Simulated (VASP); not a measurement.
Wanted: the native input for a VASP 6.6.1 run.

* Task: single point
* Functional: PBE
* Potentials or basis: VASP PAW PBE potentials, release 64 (Cr_pv)
* Cutoff: 520 eV
* k mesh: 21 × 21 × 21
* Occupations: fermi-dirac, width 0.08 eV
* Spin: no spin polarisation
* Dipole correction: no
* Further INCAR settings: ALGO = Normal; EDIFF = 1e-06; NBANDS = 12

The structure of Cr lies in POSCAR:

```
Cr
1.0
   -1.4000999873      1.4000999873      1.4000999873
    1.4000999873     -1.4000999873      1.4000999873
    1.4000999873      1.4000999873     -1.4000999873
Cr
1
Direct
    0.0000000000      0.0000000000      0.0000000000
```

This cell differs from its parent crystal: volume scaled by 0.95.

These files were run (other wordings do the same):

INCAR

```
  PREC = Accurate
  ENCUT = 520
  EDIFF = 1E-6
  ISMEAR = -1
  SIGMA = 0.08
  LREAL = F
  LASPH = T
  NELM = 100
  ALGO = Normal
  ISIF = 2
  LWAVE = F
  LCHARG = F
  GGA = PE
  NBANDS = 12
```

KPOINTS

```
regular mesh
0
Gamma
  21 21 21
```

Potentials or basis: VASP PAW PBE potentials, release 64 (Cr_pv).

Run with:

```console
$ cat potpaw_PBE.64/Cr_pv/POTCAR > POTCAR
$ mpirun -np 1 vasp_std > vasp.out
```

It gave:

* Pressure: 14.2 GPa
* Band gap on the k mesh: zero (band 6 reaches 14.27 eV, above the bottom of band 7 at 10.74 eV)

Caveat: the run has no spin polarisation.

Run time: 24 s on 1 thread of Intel(R) Xeon(R) Platinum 8259CL CPU @ 2.50GHz (Skylake/Cascade Lake), on a shared host, peak memory 0.15 GiB.
